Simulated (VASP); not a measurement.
A run of VASP 6.6.1:

The input INCAR:

```
PREC = Accurate
ENCUT = 600
EDIFF = 1E-6
ISMEAR = 0
SIGMA = 0.1
LREAL = False
LASPH = True
NELM = 150
ALGO = Fast
ISIF = 3
LWAVE = False
LCHARG = False
ISPIN = 2
MAGMOM = 1.25 1.25 0.55 0 0
LORBIT = 11
LMAXMIX = 4
GGA = PS
IBRION = 2
NSW = 80
EDIFFG = -0.01
```

The input KPOINTS:

```
regular mesh
0
Gamma
  3 3 2
```

The input POSCAR:

```
Co3Sn2
1.0
    4.2229921449      0.0000000000      0.0000000000
   -2.1114960725      3.6572184775      0.0000000000
    0.0000000000      0.0000000000      5.0668540000
Co Sn
3 2
Direct
    0.0000000000      0.0000000000      0.7463570000
    0.0000000000      0.0000000000      0.2536430000
    0.6666666667      0.3333333333      0.0000000000
    0.6666666667      0.3333333333      0.5000000000
    0.3333333333      0.6666666667      0.0000000000
```

Potentials or basis: VASP PAW PBE potentials, release 64 (Co, Sn_d).

Run with:

```sh
$ cat potpaw_PBE.64/Co/POTCAR potpaw_PBE.64/Sn_d/POTCAR > POTCAR
$ mpirun -np 1 vasp_std > vasp.out
```

Hardware: 1 thread of Intel(R) Xeon(R) Platinum 8259CL CPU @ 2.50GHz (Skylake/Cascade Lake), on a shared host.

Task: How long does it take, and how much memory?

Result: It took 5.8 min on 1 thread of Intel(R) Xeon(R) Platinum 8259CL CPU @ 2.50GHz (Skylake/Cascade Lake), on a shared host, peak memory 0.27 GiB. Counts: scf iterations 87, k points 6, ion steps 9.
